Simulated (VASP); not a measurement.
A run of VASP 6.6.1 is set up as follows.

INCAR

```
PREC     = Accurate       # precision mode
ENCUT    = 500            # plane-wave cutoff, eV
EDIFF    = 1E-6           # SCF threshold, eV
ISMEAR   = -1             # smearing method
SIGMA    = 0.03           # smearing width, eV
LREAL    = F              # projectors in reciprocal space
LASPH    = T              # aspherical terms in the spheres
NELM     = 120            # most SCF steps
ALGO     = Normal         # electronic algorithm
ISIF     = 2              # what is computed and relaxed
LWAVE    = F              # write WAVECAR
LCHARG   = T              # write CHGCAR
GGA      = PE             # functional
LELF     = T              # ELF
LVHAR    = T            
NBANDS   = 19             # bands
GGA_COMPAT= F
```

Contents of KPOINTS:

```
Automatic mesh
0
Gamma
  4 4 2
```

File POSCAR:

```
TiS2
1.0
    3.4120000000      0.0000000000      0.0000000000
   -1.7060000000      2.9548786777      0.0000000000
    0.0000000000      0.0000000000      5.6950000000
Ti S
1 2
Direct
    0.0000000000      0.0000000000      0.0000000000
    0.6666666667      0.3333333333      0.7500000000
    0.3333333333      0.6666666667      0.2500000000
```

Potentials or basis: VASP PAW PBE potentials, release 64 (Ti_sv, S).

Run with:

```sh
$ cat potpaw_PBE.64/Ti_sv/POTCAR potpaw_PBE.64/S/POTCAR > POTCAR
$ mpirun -np 1 vasp_std > vasp.out
```

Q: What does it give for the pressure?

A: 0.5 GPa.

Q: Predict the band gap on the k mesh.

A: Zero (band 12 reaches 5.50 eV, above the bottom of band 13 at 5.39 eV).

Stress tensor (GPa, compression positive):
```
0.10 0.00 0.00
0.00 0.10 0.00
0.00 0.00 1.30
```

Caveat: the k points lie up to 0.55 Å⁻¹ apart.

The PBE single point behind this (3 atoms in its input) took 25 s (wall time) on one MPI rank of AMD EPYC 7R13. The host was shared with other jobs.
